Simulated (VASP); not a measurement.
Set up this calculation in VASP 6.6.1, as the native input.

```yaml
Task: single point
Functional: PBE
Potentials_or_basis: VASP PAW PBE potentials, release 64 (Zn, Cd, Te)
Cutoff: 520 eV
k_mesh: 4 × 2 × 2
Occupations: gaussian, width 0.1 eV
Spin: no spin polarisation
Dipole_correction: no
Further_INCAR_settings: ALGO = Normal; EDIFF = 1e-07; NBANDS = 46
```

The structure of Zn3CdTe4 lies in POSCAR:

```
Zn3CdTe4
1.0
   -4.4601371647      0.0001887813      0.0009665902
    0.0011274063     -0.0008823653     -6.2423435304
    0.0003583617     -8.9398953754     -0.0003574650
Zn Cd Te
3 1 4
Direct
   -0.0002892443      0.9997121391      0.2418281091
    0.5001605826      0.4984491093     -0.0000837275
   -0.0002024183      0.9996764108      0.7583168659
    0.5001941151      0.4998223169      0.4999112872
    0.4998448031      0.2403686827      0.2383435568
    0.0001164665      0.7420769548      0.0000660051
    0.4999382898      0.2403622491      0.7615608932
    0.0002374054      0.7795321373      0.5000570102
```

The input as run:

INCAR

```
SYSTEM = Zn3CdTe4
  PREC = Accurate
  ENCUT = 520
  EDIFF = 1E-7
  ISMEAR = 0
  SIGMA = 0.1
  LREAL = .False.
  LASPH = .True.
  NELM = 80
  ALGO = Normal
  ISIF = 2
  LWAVE = .False.
  LCHARG = .True.
  GGA = PE
  LELF = .True.
  LVHAR = .True.
  NBANDS = 46
```

KPOINTS

```
regular mesh
0
Gamma
  4 2 2
  0 0 0
```

Potentials or basis: VASP PAW PBE potentials, release 64 (Zn, Cd, Te).

Launch:

```console
$ cat potpaw_PBE.64/Zn/POTCAR potpaw_PBE.64/Cd/POTCAR potpaw_PBE.64/Te/POTCAR > POTCAR
$ mpirun -np 1 vasp_std > vasp.out
```

It gave:

The pressure is 0.1 GPa and the largest force is 0.009 eV/Å. The band gap on the k mesh is 0.87 eV.

Caveat: the k points lie up to 0.50 Å⁻¹ apart; spin-orbit coupling is left out, which moves the levels of the heavy elements.

Run time: 97 s on 1 thread of AMD EPYC 9R45 96-Core Processor (Zen 5), with other jobs on the host, peak memory 0.38 GiB.
